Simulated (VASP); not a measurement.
# NbTe (Imm2) in VASP: a series of runs

The runs below take NbTe through single point, with PBEsol.

Everything below comes from runs of VASP 6.6.1. Logs are shortened: lines on timing, memory, paths and dates and some standing lists are left out, and cuts for length are marked.

**1. The cell of the first run**

Symmetry: Imm2, No. 44, orthorhombic system. The conventional cell has a = 4.433 Å, b = 4.433 Å, c = 6.269 Å, α = 90.00°, β = 90.00°, γ = 90.00°. Nb (site symmetry mm2) has 4 Te at 2.67 to 2.76 Å within 3.5 Å. Within 3.5 Å of Te (site symmetry mm2) lie 4 Nb at 2.67 to 2.76 Å.

**2. Single point, PBEsol, collinear spin (atom 1 (Nb) moved 0.08 Å along z)**

INCAR

```
SYSTEM = NbTe
  PREC = Accurate
  ENCUT = 500
  EDIFF = 1E-6
  ISMEAR = 0
  SIGMA = 0.05
  LREAL = .False.
  LASPH = .True.
  NELM = 200
  ALGO = Normal
  ISIF = 2
  LWAVE = .False.
  LCHARG = .False.
  ISPIN = 2
  MAGMOM = 1.49 0
  LORBIT = 11
  LMAXMIX = 4
  GGA = PS
  NBANDS = 20
  GGA_COMPAT = .False.
```

KPOINTS

```
regular mesh
0
Gamma
  8 8 8
  0 0 0
```

POSCAR

```
NbTe
1.0
    0.0000000000      3.1342766319      3.1342766319
    3.1342766319      0.0000000000      3.1342766319
    3.1342766319      3.1342766319      0.0000000000
Nb Te
1 1
Direct
    0.0127621154      0.0127621154     -0.0127621154
    0.2500000000      0.2500000000      0.2500000000
```

Potentials or basis: VASP PAW PBE potentials, release 64 (Nb_sv, Te).

Started as:

```bash
> cat potpaw_PBE.64/Nb_sv/POTCAR potpaw_PBE.64/Te/POTCAR > POTCAR
> mpirun -np 1 vasp_std > vasp.out
```

OUTCAR:

```text
SYSTEM = NbTe
   PREC = Accurate
   ENCUT = 500
   EDIFF = 1E-6
   ISMEAR = 0
   LREAL = .False.
   LASPH = .True.
   NELM = 200
   ISIF = 2
   ISPIN = 2
   LORBIT = 11
   GGA = PS

 ion  position               nearest neighbor table
   1  0.013  0.013  0.987-   2 2.67   2 2.67   2 2.76   2 2.76
   2  0.250  0.250  0.250-   1 2.67   1 2.67   1 2.76   1 2.76

  LATTYP: Found a face centered cubic cell.
 ALAT       =     6.2685532638

  Lattice vectors:

 A1 = (   0.0000000000,   3.1342766319,   3.1342766319)
 A2 = (   3.1342766319,   0.0000000000,   3.1342766319)
 A3 = (   3.1342766319,   3.1342766319,   0.0000000000)

Analysis of symmetry for initial positions (statically):
=====================================================================
 Subroutine PRICEL returns:
 Original cell was already a primitive cell.

 Routine SETGRP: Setting up the symmetry group for a
 face centered cubic supercell.

 Subroutine GETGRP returns: Found  4 space group operations
 (whereof  4 operations were pure point group operations)
 out of a pool of 48 trial point group operations.

The static configuration has the point symmetry C_2v.

Analysis of symmetry for dynamics (positions and initial velocities):
=====================================================================
 Subroutine PRICEL returns:
 Original cell was already a primitive cell.

 Routine SETGRP: Setting up the symmetry group for a
 face centered cubic supercell.

 Subroutine GETGRP returns: Found  4 space group operations
 (whereof  4 operations were pure point group operations)
 out of a pool of 48 trial point group operations.

The dynamic configuration has the point symmetry C_2v.

Analysis of structural, dynamic, and magnetic symmetry:
=====================================================================
 Subroutine PRICEL returns:
 Original cell was already a primitive cell.

 Routine SETGRP: Setting up the symmetry group for a
 face centered cubic supercell.

 Subroutine GETGRP returns: Found  4 space group operations
 (whereof  4 operations were pure point group operations)
 out of a pool of 48 trial point group operations.

The overall configuration has the point symmetry C_2v.

 Subroutine INISYM returns: Found  4 space group operations
 (whereof  4 operations are pure point group operations),
 and found     1 'primitive' translations

----------------------------------------------------------------------------------------

                                     Primitive cell

  volume of cell :      61.5803

  direct lattice vectors                    reciprocal lattice vectors
     0.000000000  3.134276632  3.134276632    -0.159526442  0.159526442  0.159526442
     3.134276632  0.000000000  3.134276632     0.159526442 -0.159526442  0.159526442
     3.134276632  3.134276632  0.000000000     0.159526442  0.159526442 -0.159526442

  length of vectors
     4.432536521  4.432536521  4.432536521     0.276307903  0.276307903  0.276307903

  position of ions in fractional coordinates (direct lattice)
     0.012762115  0.012762115  0.987237885
     0.250000000  0.250000000  0.250000000

  ion indices of the primitive-cell ions
   primitive index   ion index
                 1           1
                 2           2

----------------------------------------------------------------------------------------

 KPOINTS: regular mesh

Automatic generation of k-mesh.
 Grid dimensions read from file:
 generate k-points for:    8    8    8

 Generating k-lattice:

  Cartesian coordinates                     Fractional coordinates (reciprocal lattice)
    -0.019940805  0.019940805  0.019940805     0.125000000  0.000000000  0.000000000
     0.019940805 -0.019940805  0.019940805     0.000000000  0.125000000  0.000000000
     0.019940805  0.019940805 -0.019940805     0.000000000  0.000000000  0.125000000

  Length of vectors
     0.034538488  0.034538488  0.034538488

  Shift w.r.t. Gamma in fractional coordinates (k-lattice)
     0.000000000  0.000000000  0.000000000

 Subroutine IBZKPT returns following result:
 ===========================================

 Found     95 irreducible k-points:

 Following reciprocal coordinates:
            Coordinates               Weight
  0.000000  0.000000  0.000000      1.000000
  0.125000  0.000000  0.000000      4.000000
  0.000000  0.000000  0.125000      4.000000
  0.250000  0.000000  0.000000      4.000000
  0.000000  0.000000  0.250000      4.000000
  0.375000  0.000000  0.000000      4.000000
[... 16 lines left out ...]
  0.125000  0.125000 -0.375000      4.000000
 -0.375000  0.125000  0.000000      4.000000
 [... further k-points ...]
   k-points           NKPTS =     95   k-points in BZ     NKDIM =     95   number of bands    NBANDS=     20
   number of dos      NEDOS =    301   number of ions     NIONS =      2
   total plane-waves  NPLWV =  32768
   dimension x,y,z NGX =    32 NGY =   32 NGZ =   32
   dimension x,y,z NGXF=    64 NGYF=   64 NGZF=   64
   ions per type =               1   1
   NGX,Y,Z   is equivalent  to a cutoff of  12.00, 12.00, 12.00 a.u.
   NGXF,Y,Z  is equivalent  to a cutoff of  24.00, 24.00, 24.00 a.u.
 SYSTEM =  NbTe
   PREC   = accura    normal or accurate (medium, high low for compatibility)
   ISTART =      0    job   : 0-new  1-cont  2-samecut
   ICHARG =      2    charge: 1-file 2-atom 10-const
   ISPIN  =      2    spin polarized calculation?
   LNONCOLLINEAR =      F non collinear calculations
   LSORBIT =      F    spin-orbit coupling
   LASPH  =      T    aspherical Exc in radial PAW
   ENCUT  =  500.0 eV  36.75 Ry    6.06 a.u.   8.08  8.08  8.08*2*pi/ulx,y,z
   NELM   =    200;   NELMIN=  2; NELMDL= -5     # of ELM steps
   EDIFF  = 0.1E-05   stopping-criterion for ELM
   LREAL  =      F    real-space projection
   EDIFFG = 0.1E-04   stopping-criterion for IOM
   NSW    =      0    number of steps for IOM
   IBRION =     -1    ionic relax: 0-MD 1-quasi-New 2-CG
   NFREE  =      0    steps in history (QN), initial steepest desc. (CG)
   ISIF   =      2    stress and relaxation
   ISYM   =      2    0-nonsym 1-usesym 2-fastsym
   POTIM  = 0.5000    time-step for ionic-motion
   TEBEG  =    0.0;   TEEND  =   0.0 temperature during run
   PSTRESS=    0.0 pullay stress
   NELECT =      19.0000    total number of electrons
   NUPDOWN=      -1.0000    fix difference up-down
   EMIN   =  10.00;   EMAX   =-10.00  energy-range for DOS
   EFERMI =   0.00;   METHOD = LEGACY
   ISMEAR =     0;   SIGMA  =   0.05  broadening in eV -4-tet -1-fermi 0-gaus
   EFERMI_NEDOS =   21; number of points for ismear=-14 and -15
   IALGO  =     38    algorithm
   IMIX   =      4    mixing-type and parameters
     AMIX     =   0.40;   BMIX     =  1.00
     AMIX_MAG =   1.60;   BMIX_MAG =  1.00
  volume/ion in A,a.u.               =      30.79       207.78
  Fermi-wavevector in a.u.,A,eV,Ry     =   1.106230  2.090471 16.650055  1.223744
  Thomas-Fermi vector in A             =   2.242728
   LORBIT       =     11    0 simple, 1 ext, 2 COOP (PROOUT), +10 PAW based schemes
   GGA     = PS    functional components
   LHFCALC =     F    Hartree Fock is set to
   AEXX    =    0.0000 exact exchange contribution
   IVDW    =     0    specifies the selected vdW correction
   LEPSILON=     F    determine dielectric tensor
   LRPA    =     F    only Hartree local field effects (RPA)
 spin polarized calculation
 Gauss-broadening in eV      SIGMA  =   0.05
  energy-cutoff  :      500.00
  volume of cell :       61.58
 maximum number of plane-waves:      1588
   NGX = 17   NGY = 17   NGZ = 17

 number of electron      18.9999999 magnetization       2.0430157

 Free energy of the ion-electron system (eV)
  ---------------------------------------------------
  ext. energy  EPLUGINS =         0.00000000
  ---------------------------------------------------
  free energy    TOTEN  =       -13.16048224 eV

  energy without entropy =      -13.15809838  energy(sigma->0) =      -13.15929031

 E-fermi :   6.3138     XC(G=0):  -9.5146

 val. band max:        6.3136674182   @ k =   0.0000  -0.3750   0.2500
 cond. band min:       6.3178259943   @ k =   0.0000  -0.3750   0.1250
 fundamental gap:      0.0041585761
 Fermi energy:         6.3137704219

 spin component 1

 k-point     1 :       0.0000    0.0000    0.0000
  band No.  band energies     occupation
      1     -49.1108      1.00000
      2     -25.3218      1.00000
      3     -25.3116      1.00000
      4     -25.3072      1.00000
      5      -6.1471      1.00000
      6       2.2944      1.00000
[... 12 lines left out ...]
     19      16.3910      0.00000
     20      16.4014      0.00000

 k-point     2 :       0.1250    0.0000    0.0000
  band No.  band energies     occupation
      1     -49.1106      1.00000
      2     -25.3225      1.00000
      3     -25.3147      1.00000
      4     -25.3095      1.00000
      5      -6.0621      1.00000
      6       2.2035      1.00000
[... 498 lines left out ...]
 k-point    24 :      -0.3750    0.1250    0.0000
  band No.  band energies     occupation
      1     -49.1094      1.00000
      2     -25.3377      1.00000
      3     -25.3269      1.00000
      4     -25.3175      1.00000
      5      -5.5280      1.00000
      6       1.5204      1.00000
[... 12 lines left out ...]
     19      16.3354      0.00000
     20      17.1779      0.00000

 [... further k-points ...]

 spin component 2

 k-point     1 :       0.0000    0.0000    0.0000
  band No.  band energies     occupation
      1     -48.1629      1.00000
      2     -24.2645      1.00000
      3     -24.2294      1.00000
      4     -24.2032      1.00000
      5      -6.0259      1.00000
      6       2.7214      1.00000
[... 12 lines left out ...]
     19      16.8059      0.00000
     20      16.8067      0.00000

 k-point     2 :       0.1250    0.0000    0.0000
  band No.  band energies     occupation
      1     -48.1627      1.00000
      2     -24.2653      1.00000
      3     -24.2319      1.00000
      4     -24.2064      1.00000
      5      -5.9460      1.00000
      6       2.6167      1.00000
[... 498 lines left out ...]
 k-point    24 :      -0.3750    0.1250    0.0000
  band No.  band energies     occupation
      1     -48.1615      1.00000
      2     -24.2699      1.00000
      3     -24.2499      1.00000
      4     -24.2214      1.00000
      5      -5.4467      1.00000
      6       1.8571      1.00000
[... 12 lines left out ...]
     19      16.8677      0.00000
     20      17.7095      0.00000

 [... further k-points ...]
[... 5 lines left out ...]
  --------------------------------------------------------------------------------------
  -------------------------------------------------------------------------------------
  Total        0.0953989      0.0953989      0.0149136      1.0967189      0.0000000      0.0000000
  in kB        2.4820580      2.4820580      0.3880169     28.5340856      0.0000000      0.0000000
  external PRESSURE =       1.7840443 kB  Pullay stress =       0.0000000 kB

 VOLUME and BASIS-vectors are now :
 -----------------------------------------------------------------------------
  energy-cutoff  :      500.00
  volume of cell :       61.58
      direct lattice vectors                 reciprocal lattice vectors
     0.000000000  3.134276632  3.134276632    -0.159526442  0.159526442  0.159526442
     3.134276632  0.000000000  3.134276632     0.159526442 -0.159526442  0.159526442
     3.134276632  3.134276632  0.000000000     0.159526442  0.159526442 -0.159526442

 POSITION                                       TOTAL-FORCE (eV/Angst)
 -----------------------------------------------------------------------------------
      3.13428      3.13428      0.08000         0.000000      0.000000     -0.718885
      1.56714      1.56714      1.56714         0.000000      0.000000      0.718885
 -----------------------------------------------------------------------------------
    total drift:                                0.000001      0.000001     -0.000217

  FREE ENERGIE OF THE ION-ELECTRON SYSTEM (eV)
  ---------------------------------------------------
  free  energy   TOTEN  =       -13.1604822352 eV

  energy  without entropy=      -13.1580983754  energy(sigma->0) =      -13.15929031

 total charge

# of ion       s       p       d       tot
------------------------------------------
    1        2.147   5.951   2.606  10.704
    2        1.335   2.107   0.084   3.526
--------------------------------------------------
tot          3.483   8.058   2.690  14.230

 magnetization (x)

# of ion       s       p       d       tot
------------------------------------------
    1        0.028   0.010   1.434   1.472
    2       -0.012  -0.069   0.045  -0.036
--------------------------------------------------
tot          0.017  -0.059   1.479   1.437
```

It took 59 s on 1 thread of Intel Xeon 6975P-C (Granite Rapids), shared host; peak memory 0.32 GiB.

What came out:

```yaml
Free_energy: -13.1605 eV
Pressure: 0.2 GPa
Largest_force: 0.719 eV/Å
Net_moment: 2.04 μB per cell
Site_moments: Nb +1.47; Te -0.04 μB
Valence_electrons_inside_the_program's_atomic_spheres: Nb 10.70; Te 3.53
```

Forces on the atoms (eV/Å):
```
Nb   0.000  0.000 -0.719
Te   0.000  0.000  0.719
```

Levels at points of the mesh, in eV from the Fermi level:
Spin up:
```csv
k point,band 9,band 10,band 11,band 12,band 13,band 14
"(0.00, 0.00, 0.00)",-0.67,-0.66,1.23,3.61,3.91,4.11
"(0.50, 0.00, 0.00)",-0.47,-0.34,-0.06,1.96,2.09,3.02
"(0.00, 0.00, 0.50)",-0.50,-0.36,-0.25,1.69,1.85,3.10
"(0.50, 0.50, 0.00)",-1.27,-0.35,-0.18,0.42,0.59,4.91
"(0.00, 0.50, 0.50)",-1.26,-0.35,-0.18,0.50,0.51,4.90
```
Spin down:
| k point | band 4 | band 5 | band 6 | band 7 | band 8 | band 9 | band 10 | band 11 | band 12 | band 13 |
| --- | --- | --- | --- | --- | --- | --- | --- | --- | --- | --- |
| (0.00, 0.00, 0.00) | -30.52 | -12.34 | -3.59 | -3.52 | -3.42 | 0.80 | 0.82 | 1.66 | 4.17 | 4.46 |
| (0.50, 0.00, 0.00) | -30.53 | -11.76 | -4.60 | -3.31 | -3.29 | 0.83 | 0.94 | 1.09 | 2.63 | 2.77 |
| (0.00, 0.00, 0.50) | -30.52 | -11.72 | -4.62 | -3.17 | -3.13 | 0.58 | 0.92 | 1.02 | 2.37 | 2.54 |
| (0.50, 0.50, 0.00) | -30.53 | -11.54 | -4.81 | -2.97 | -2.80 | -0.59 | 0.90 | 1.33 | 1.43 | 1.45 |
| (0.00, 0.50, 0.50) | -30.54 | -11.53 | -4.81 | -2.90 | -2.88 | -0.59 | 0.88 | 1.33 | 1.38 | 1.50 |

Caveat: the cell differs from its parent crystal (atom 1 (Nb) moved 0.08 Å along z); the PAW data sets were made with another functional, which shifts forces and pressure a little; spin-orbit coupling is left out, which moves the levels of the heavy elements.

[end of part 1 of 2]
